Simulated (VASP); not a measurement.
# MgB2 in VASP: a series of runs, part 2 of 2

VASP 6.6.1. Earlier steps stand in the parts before.

## 3. Electric field gradients, LDA (equal xy, yz and zx shear strains of +1 %)

File INCAR:

```
SYSTEM = MgB2
  PREC = Accurate
  ENCUT = 520
  EDIFF = 1E-8
  ISMEAR = -1
  SIGMA = 0.05
  LREAL = .False.
  LASPH = .True.
  NELM = 100
  ALGO = Normal
  ISIF = 2
  LWAVE = .False.
  LCHARG = .False.
  LEFG = .True.
  NBANDS = 11
```

File KPOINTS:

```
regular mesh
0
Gamma
  15 15 12
  0 0 0
```

File POSCAR:

```
MgB2
1.0
    3.0850007055      0.0154250035      0.0154250035
   -1.5291419079      2.6639764799      0.0056459431
    0.0176150000      0.0176150000      3.5230000000
Mg B
1 2
Direct
    0.0000000000      0.0000000000      0.0000000000
    0.3333333333      0.6666666667      0.5000000000
    0.6666666667      0.3333333333      0.5000000000
```

Potentials or basis: VASP PAW LDA potentials, release 64 (Mg, B).

The run is started by

```console
$ cat potpaw_LDA.64/Mg/POTCAR potpaw_LDA.64/B/POTCAR > POTCAR
$ mpirun -np 1 vasp_std > vasp.out
```

OUTCAR:

```text
SYSTEM = MgB2
   PREC = Accurate
   ENCUT = 520
   EDIFF = 1E-8
   ISMEAR = -1
   LREAL = .False.
   LASPH = .True.
   NELM = 100
   ISIF = 2

 ion  position               nearest neighbor table
   1  0.000  0.000  0.000-   2 2.49   3 2.49   3 2.49   2 2.49   3 2.50   2 2.50   2 2.50   3 2.50
                             3 2.52   2 2.52   3 2.53   2 2.53
   2  0.333  0.667  0.500-   3 1.77   3 1.78   3 1.79   1 2.49   1 2.49   1 2.50   1 2.50   1 2.52
                             1 2.53
   3  0.667  0.333  0.500-   2 1.77   2 1.78   2 1.79   1 2.49   1 2.49   1 2.50   1 2.50   1 2.52
                             1 2.53

  LATTYP: Found a triclinic cell.
 ALAT       =     3.0984403967
 B/A-ratio  =     0.9913558884
 C/A-ratio  =     1.1370520723
 COS(alpha) =     0.0036852528
 COS(beta)  =     0.0136346634
 COS(gamma) =     0.5000188430

  Lattice vectors:

 A1 = (   1.5558587976,   2.6794014834,   0.0210709466)
 A2 = (  -1.5291419079,   2.6639764799,   0.0056459431)
 A3 = (   0.0176150000,   0.0176150000,   3.5230000000)

Analysis of symmetry for initial positions (statically):
=====================================================================
 Subroutine PRICEL returns:
 Original cell was already a primitive cell.

 Routine SETGRP: Setting up the symmetry group for a
 triclinic supercell.

 Subroutine GETGRP returns: Found  2 space group operations
 (whereof  2 operations were pure point group operations)
 out of a pool of  2 trial point group operations.

The static configuration has the point symmetry S_2 .

Analysis of symmetry for dynamics (positions and initial velocities):
=====================================================================
 Subroutine PRICEL returns:
 Original cell was already a primitive cell.

 Routine SETGRP: Setting up the symmetry group for a
 triclinic supercell.

 Subroutine GETGRP returns: Found  2 space group operations
 (whereof  2 operations were pure point group operations)
 out of a pool of  2 trial point group operations.

The dynamic configuration has the point symmetry S_2 .

 Subroutine INISYM returns: Found  2 space group operations
 (whereof  2 operations are pure point group operations),
 and found     1 'primitive' translations

----------------------------------------------------------------------------------------

                                     Primitive cell

  volume of cell :      29.0350

  direct lattice vectors                    reciprocal lattice vectors
     3.085000706  0.015425003  0.015425003     0.323234034  0.185544082 -0.002543891
    -1.529141908  2.663976480  0.005645943    -0.001862257  0.374313687 -0.001862257
     0.017615000  0.017615000  3.523000000    -0.001412254 -0.001412254  0.283863115

  length of vectors
     3.085077830  3.071657132  3.523088074     0.372710770  0.374322952  0.283870141

  position of ions in fractional coordinates (direct lattice)
     0.000000000  0.000000000  0.000000000
     0.333333333  0.666666667  0.500000000
     0.666666667  0.333333333  0.500000000

  ion indices of the primitive-cell ions
   primitive index   ion index
                 1           1
                 2           2
[... 89 lines left out ...]
   EFERMI_NEDOS =   21; number of points for ismear=-14 and -15
   IALGO  =     38    algorithm
   IMIX   =      4    mixing-type and parameters
     AMIX     =   0.40;   BMIX     =  1.00
     AMIX_MAG =   1.60;   BMIX_MAG =  1.00
  volume/ion in A,a.u.               =       9.68        65.31
  Fermi-wavevector in a.u.,A,eV,Ry     =   1.065281  2.013090 15.440227  1.134825
  Thomas-Fermi vector in A             =   2.200828
   LORBIT       =      0    0 simple, 1 ext, 2 COOP (PROOUT), +10 PAW based schemes
   GGA     = CA    functional components
   LHFCALC =     F    Hartree Fock is set to
   AEXX    =    0.0000 exact exchange contribution
   IVDW    =     0    specifies the selected vdW correction
   LEPSILON=     F    determine dielectric tensor
   LRPA    =     F    only Hartree local field effects (RPA)
 non-spin polarized calculation
  energy-cutoff  :      520.00
  volume of cell :       29.03
 maximum number of plane-waves:       793
   NGX = 11   NGY = 11   NGZ = 13

 number of electron       8.0000000 magnetization

 Free energy of the ion-electron system (eV)
  ---------------------------------------------------
  ext. energy  EPLUGINS =         0.00000000
  ---------------------------------------------------
  free energy    TOTEN  =       -17.24690506 eV

  energy without entropy =      -17.24046341  energy(sigma->0) =      -17.24368424

 E-fermi :   5.1990     XC(G=0): -11.0946

 val. band max:        5.1979228045   @ k =   0.2000   0.4667   0.0833
 cond. band min:       5.2009658380   @ k =  -0.1333  -0.4667   0.0833
 fundamental gap:      0.0030430335
 Fermi energy:         5.1990495831

 k-point     1 :       0.0000    0.0000    0.0000
  band No.  band energies     occupation
      1      -7.0755      2.00000
      2       2.2874      2.00000
      3       5.5381      0.00227
      4       5.5943      0.00074
      5       6.8629      0.00000
      6      11.4025      0.00000
      7      11.5449      0.00000
      8      13.4447      0.00000
      9      15.0192      0.00000
     10      17.7369      0.00000
     11      21.1159      0.00000
[... 309 lines left out ...]
 k-point    24 :       0.0000    0.1333   -0.0000
  band No.  band energies     occupation
      1      -6.7688      2.00000
      2       2.5867      2.00000
      3       4.1842      2.00000
      4       4.9275      1.99128
      5       7.1413      0.00000
      6      11.2022      0.00000
      7      12.7162      0.00000
      8      13.9759      0.00000
      9      14.0587      0.00000
     10      19.1497      0.00000
     11      20.0361      0.00000

 [... further k-points ...]
[... 5 lines left out ...]
  --------------------------------------------------------------------------------------
  -------------------------------------------------------------------------------------
  Total       -1.6203505     -1.6259896     -1.1872590     -0.3224518     -0.1062149     -0.1060738
  in kB      -89.4124923    -89.7236636    -65.5140876    -17.7932006     -5.8610392     -5.8532548
  external PRESSURE =     -81.5500812 kB  Pullay stress =       0.0000000 kB

 VOLUME and BASIS-vectors are now :
 -----------------------------------------------------------------------------
  energy-cutoff  :      520.00
  volume of cell :       29.03
      direct lattice vectors                 reciprocal lattice vectors
     3.085000706  0.015425003  0.015425003     0.323234034  0.185544082 -0.002543891
    -1.529141908  2.663976480  0.005645943    -0.001862257  0.374313687 -0.001862257
     0.017615000  0.017615000  3.523000000    -0.001412254 -0.001412254  0.283863115

 POSITION                                       TOTAL-FORCE (eV/Angst)
 -----------------------------------------------------------------------------------
      0.00000      0.00000      0.00000        -0.000000     -0.000000      0.000000
      0.01771      1.78993      1.77041        -0.029096     -0.000724     -0.000937
      1.55576      0.90708      1.77367         0.029096      0.000724      0.000937
 -----------------------------------------------------------------------------------
    total drift:                                0.000000     -0.000000      0.000000

  FREE ENERGIE OF THE ION-ELECTRON SYSTEM (eV)
  ---------------------------------------------------
  free  energy   TOTEN  =       -17.2469050608 eV

  energy  without entropy=      -17.2404634128  energy(sigma->0) =      -17.24368424

 Electric field gradients (V/A^2)
---------------------------------------------------------------------
 ion       V_xx      V_yy      V_zz      V_xy      V_xz      V_yz
---------------------------------------------------------------------
   1       0.312     0.312    -0.624     0.548     1.161     1.162
   2      -9.826    -9.808    19.634     0.310    -0.027    -0.027
   3      -9.826    -9.808    19.634     0.310    -0.027    -0.027
---------------------------------------------------------------------

 Electric field gradients after diagonalization (V/A^2)
 (convention: |V_zz| > |V_xx| > |V_yy|)
----------------------------------------------------------------------
 ion       V_xx      V_yy      V_zz     asymmetry (V_yy - V_xx)/ V_zz
----------------------------------------------------------------------
   1      -1.684    -0.236     1.921       0.754
   2     -10.128    -9.506    19.634       0.032
   3     -10.128    -9.506    19.634       0.032
----------------------------------------------------------------------

           NMR quadrupolar parameters

 Cq : quadrupolar parameter    Cq=e*Q*V_zz/h
 eta: asymmetry parameters     (V_yy - V_xx)/ V_zz
 Q  : nuclear electric quadrupole moment in mb (millibarn)
----------------------------------------------------------------------
 ion       Cq(MHz)       eta       Q (mb)
----------------------------------------------------------------------
   1       0.005       0.754       1.000
   2       0.047       0.032       1.000
   3       0.047       0.032       1.000
----------------------------------------------------------------------
```

stdout:

```text
POSCAR found type information on POSCAR MgB
 POSCAR found :  2 types and       3 ions
 scaLAPACK will be used
 LDA part: xc-table for (Slater(with rela. corr.)+CA(PZ))
 , standard interpolation
 POSCAR, INCAR and KPOINTS ok, starting setup
 FFT: planning ... GRIDC
 FFT: planning ... GRID_SOFT
 FFT: planning ... GRID
 WAVECAR not read
 entering main loop
ion   1
     0.0000337    -0.0290821    -0.0704673     0.1881863    -0.0704688    -0.0003291
     0.0000464    -0.0290821    -0.0704673     0.1881863    -0.0704688    -0.0003291
     0.0000638    -0.0290821    -0.0704673     0.1881863    -0.0704688    -0.0003291
     0.0000879    -0.0290821    -0.0704673     0.1881863    -0.0704688    -0.0003291

     0.0000337    -0.5300303    -1.0866582     0.0133726    -1.0858922     0.0003943
     0.0000464    -0.5300300    -1.0866575     0.0133726    -1.0858915     0.0003943
     0.0000638    -0.5300294    -1.0866563     0.0133728    -1.0858903     0.0003943
     0.0000879    -0.5300284    -1.0866543     0.0133729    -1.0858883     0.0003943
[... 12 lines left out ...]
ion   3
     0.0000257    -0.2839784     0.0003394   -12.4064663     0.0004330     0.0071542
     0.0000354    -0.2839784     0.0003394   -12.4064662     0.0004330     0.0071542
     0.0000487    -0.2839784     0.0003394   -12.4064662     0.0004330     0.0071542
     0.0000671    -0.2839784     0.0003394   -12.4064661     0.0004330     0.0071542

     0.0000257    -0.4142761    -0.0017439   -17.3951214    -0.0016018     0.0102480
     0.0000354    -0.4142761    -0.0017439   -17.3951209    -0.0016018     0.0102480
     0.0000487    -0.4142761    -0.0017439   -17.3951201    -0.0016018     0.0102480
     0.0000671    -0.4142761    -0.0017439   -17.3951186    -0.0016018     0.0102480
```

Run time: 6.6 min. Hardware: 1 thread of Oxide Virtual Turin-like, shared host; peak memory 0.49 GiB.

Results:

* Free energy: -17.2469 eV
* Pressure: -8.2 GPa
* Largest force: 0.029 eV/Å
* Band gap on the k mesh: zero (bands 4 and 5 overlap by 3.73 eV)
* Largest electric field gradient by atom: Mg +1.9; B +19.6 V/Å²

Forces on the atoms (eV/Å):
```
Mg   0.000  0.000  0.000
B   -0.029 -0.001 -0.001
B    0.029  0.001  0.001
```

Levels at points of the mesh, in eV from the Fermi level:
```tsv
k point	band 2	band 3	band 4	band 5	band 6	band 7
(0.00, 0.00, 0.00)	-2.91	0.34	0.40	1.66	6.20	6.35
(0.00, 0.00, 0.50)	-7.40	0.72	0.76	6.55	6.68	7.90
```

Electric field gradients, principal values (V/Å²):
| atom | least | middle | greatest (by size) |
| --- | --- | --- | --- |
| 1 Mg | -0.236 | -1.684 | 1.921 |
| 2 B | -9.506 | -10.128 | 19.634 |
| 3 B | -9.506 | -10.128 | 19.634 |

Caveat: the cell differs from its parent crystal (equal xy, yz and zx shear strains of +1 %); the cell stands under tension; without QUAD_EFG the Cq values of the log hold for a quadrupole moment of 1 mb, not for the nuclei.

## 4. Electric field gradients, LDA (equal xy, yz and zx shear strains of +1 %)

File INCAR:

```
ALGO = Normal
EDIFF = 1E-8
ENCUT = 520
ISIF = 2
ISMEAR = -1
LASPH = True
LCHARG = False
LEFG = True
LREAL = False
LWAVE = False
NBANDS = 11
NELM = 100
PREC = Accurate
SIGMA = 0.05
```

File KPOINTS:

```
k-points
0
Gamma
  15 15 12
```

POSCAR is that of step 3.

Potentials or basis: VASP PAW LDA potentials, release 64 (Mg, B).

The run is started by

```console
$ cat potpaw_LDA.64/Mg/POTCAR potpaw_LDA.64/B/POTCAR > POTCAR
$ mpirun -np 1 vasp_std > vasp.out
```

OUTCAR:

```text
EDIFF = 1E-8
   ENCUT = 520
   ISIF = 2
   ISMEAR = -1
   LASPH = True
   LREAL = False
   NELM = 100
   PREC = Accurate

 ion  position               nearest neighbor table
   1  0.000  0.000  0.000-   2 2.49   3 2.49   3 2.49   2 2.49   3 2.50   2 2.50   2 2.50   3 2.50
                             3 2.52   2 2.52   3 2.53   2 2.53
   2  0.333  0.667  0.500-   3 1.77   3 1.78   3 1.79   1 2.49   1 2.49   1 2.50   1 2.50   1 2.52
                             1 2.53
   3  0.667  0.333  0.500-   2 1.77   2 1.78   2 1.79   1 2.49   1 2.49   1 2.50   1 2.50   1 2.52
                             1 2.53

  LATTYP: Found a triclinic cell.
 ALAT       =     3.0984403967
 B/A-ratio  =     0.9913558884
 C/A-ratio  =     1.1370520723
 COS(alpha) =     0.0036852528
 COS(beta)  =     0.0136346634
 COS(gamma) =     0.5000188430

  Lattice vectors:

 A1 = (   1.5558587976,   2.6794014834,   0.0210709466)
 A2 = (  -1.5291419079,   2.6639764799,   0.0056459431)
 A3 = (   0.0176150000,   0.0176150000,   3.5230000000)

Analysis of symmetry for initial positions (statically):
=====================================================================
 Subroutine PRICEL returns:
 Original cell was already a primitive cell.

 Routine SETGRP: Setting up the symmetry group for a
 triclinic supercell.

 Subroutine GETGRP returns: Found  2 space group operations
 (whereof  2 operations were pure point group operations)
 out of a pool of  2 trial point group operations.

The static configuration has the point symmetry S_2 .

Analysis of symmetry for dynamics (positions and initial velocities):
[... 489 lines left out ...]
 k-point    24 :       0.0000    0.1333   -0.0000
  band No.  band energies     occupation
      1      -6.7688      2.00000
      2       2.5867      2.00000
      3       4.1842      2.00000
      4       4.9275      1.99128
      5       7.1413      0.00000
      6      11.2022      0.00000
      7      12.7162      0.00000
      8      13.9759      0.00000
      9      14.0587      0.00000
     10      19.1497      0.00000
     11      20.0361      0.00000

 [... further k-points ...]
[... 5 lines left out ...]
  --------------------------------------------------------------------------------------
  -------------------------------------------------------------------------------------
  Total       -1.6203505     -1.6259896     -1.1872590     -0.3224518     -0.1062149     -0.1060738
  in kB      -89.4124923    -89.7236636    -65.5140876    -17.7932006     -5.8610392     -5.8532548
  external PRESSURE =     -81.5500812 kB  Pullay stress =       0.0000000 kB

 VOLUME and BASIS-vectors are now :
 -----------------------------------------------------------------------------
  energy-cutoff  :      520.00
  volume of cell :       29.03
      direct lattice vectors                 reciprocal lattice vectors
     3.085000706  0.015425003  0.015425003     0.323234034  0.185544082 -0.002543891
    -1.529141908  2.663976480  0.005645943    -0.001862257  0.374313687 -0.001862257
     0.017615000  0.017615000  3.523000000    -0.001412254 -0.001412254  0.283863115

 POSITION                                       TOTAL-FORCE (eV/Angst)
 -----------------------------------------------------------------------------------
      0.00000      0.00000      0.00000        -0.000000     -0.000000      0.000000
      0.01771      1.78993      1.77041        -0.029096     -0.000724     -0.000937
      1.55576      0.90708      1.77367         0.029096      0.000724      0.000937
 -----------------------------------------------------------------------------------
    total drift:                                0.000000     -0.000000      0.000000

  FREE ENERGIE OF THE ION-ELECTRON SYSTEM (eV)
  ---------------------------------------------------
  free  energy   TOTEN  =       -17.2469050608 eV

  energy  without entropy=      -17.2404634128  energy(sigma->0) =      -17.24368424

 Electric field gradients (V/A^2)
---------------------------------------------------------------------
 ion       V_xx      V_yy      V_zz      V_xy      V_xz      V_yz
---------------------------------------------------------------------
   1       0.312     0.312    -0.624     0.548     1.161     1.162
   2      -9.826    -9.808    19.634     0.310    -0.027    -0.027
   3      -9.826    -9.808    19.634     0.310    -0.027    -0.027
---------------------------------------------------------------------

 Electric field gradients after diagonalization (V/A^2)
 (convention: |V_zz| > |V_xx| > |V_yy|)
----------------------------------------------------------------------
 ion       V_xx      V_yy      V_zz     asymmetry (V_yy - V_xx)/ V_zz
----------------------------------------------------------------------
   1      -1.684    -0.236     1.921       0.754
   2     -10.128    -9.506    19.634       0.032
   3     -10.128    -9.506    19.634       0.032
----------------------------------------------------------------------

           NMR quadrupolar parameters

 Cq : quadrupolar parameter    Cq=e*Q*V_zz/h
 eta: asymmetry parameters     (V_yy - V_xx)/ V_zz
 Q  : nuclear electric quadrupole moment in mb (millibarn)
----------------------------------------------------------------------
 ion       Cq(MHz)       eta       Q (mb)
----------------------------------------------------------------------
   1       0.005       0.754       1.000
   2       0.047       0.032       1.000
   3       0.047       0.032       1.000
----------------------------------------------------------------------
```

Run time: 7.9 min. Hardware: 1 thread of Oxide Virtual Turin-like, shared host; peak memory 0.49 GiB.

Results:

```
Free energy                             : -17.2469 eV
Pressure                                : -8.2 GPa
Largest force                           : 0.029 eV/Å
Band gap on the k mesh                  : zero (bands 4 and 5 overlap by 3.73 eV)
Largest electric field gradient by atom : Mg +1.9; B +19.6 V/Å²
```

Forces in eV/Å, atoms in the order of the input:
```
Mg   0.000  0.000  0.000
B   -0.029 -0.001 -0.001
B    0.029  0.001  0.001
```

Stress tensor (GPa, compression positive):
```
-8.94 -1.78 -0.59
-1.78 -8.97 -0.59
-0.59 -0.59 -6.55
```

Levels at points of the mesh, in eV from the Fermi level:
```
           k point  band 1  band 2  band 3  band 4  band 5  band 6  band 7  band 8  band 9
(0.00, 0.00, 0.00)  -12.27   -2.91    0.34    0.40    1.66    6.20    6.35    8.25    9.82
(0.00, 0.00, 0.50)  -10.97   -7.40    0.72    0.76    6.55    6.68    7.90    9.85   10.00
```

Electric field gradients, principal values (V/Å²):
```
atom   least   middle  greatest (by size)
1 Mg  -0.236   -1.684               1.921
 2 B  -9.506  -10.128              19.634
 3 B  -9.506  -10.128              19.634
```

Caveat: the cell differs from its parent crystal (equal xy, yz and zx shear strains of +1 %); the cell stands under tension; without QUAD_EFG the Cq values of the log hold for a quadrupole moment of 1 mb, not for the nuclei.

The gap in the log of VASP goes by the Fermi energy; the results here count the filled bands.